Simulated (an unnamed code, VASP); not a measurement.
Na3Be2GaSb3: VASP beside the unnamed code

```
Na Be Ga Sb
1.0
     6.21997    0.00000    0.00000
    -3.10998    5.38665    0.00000
     0.00000    0.00000    6.38072
Na Be Ga Sb
3 2 1 3
Direct
  0.50000 0.00000 0.50000
  0.00000 0.50000 0.50000
  0.50000 0.50000 0.50000
  0.33333 0.66667 0.00000
  0.66667 0.33333 0.00000
  0.00000 0.00000 0.50000
  0.50000 0.00000 0.00000
  0.00000 0.50000 0.00000
  0.50000 0.50000 0.00000
```

Alike in both runs: task relaxation of cell and atoms; functional PBE; k mesh 3 × 3 × 4; occupations gaussian, width 0.1 eV; no spin polarisation.

|  | VASP | unnamed code |
| --- | --- | --- |
| version | VASP 6.6.1 | unnamed code |
| potentials or method | VASP PAW PBE potentials, release 64 (Na_pv, Be, Ga_d, Sb), cutoff 600 eV | scalar-relativistic, plane waves, PAW |
| valence electrons in the cell | 53 | 89 |

```csv
,VASP,unnamed code,unnamed code less VASP
"gap on the k mesh at the Fermi level, each at its own relaxed structure (eV)",none,none,-
relaxed volume (Å³/atom),37.09,36.67,-0.419
relaxed cell length with the largest relative difference (Å),8.056,8.013,-0.0429
```

A gap of «none» marks a metal or a gap that the smearing closes. VASP's potentials hold 53 valence electrons a cell and the unnamed code's 89, so a difference there can come from the potentials and not from the codes.

The k mesh is coarse, so the values compare programs but aren't converged. Spin-orbit coupling is off throughout. Noted on VASP's run: the volume moved by over 15 %.

Run times:

- unnamed code: 88 s of wall time on 1 thread of an Intel Xeon at 2.8 GHz (Skylake/Cascade Lake), started by `dft run input.yaml --threads 1 --pin off --max-ram 2560MiB --backend cpu --events-out ev --progress --plain --runs-dir out`.

Each time is that of a single run on a shared host, so it is rough. The unnamed code's time covers its whole relaxation, of 11 steps. The unnamed code was a development build. These times show the scale of the cost.
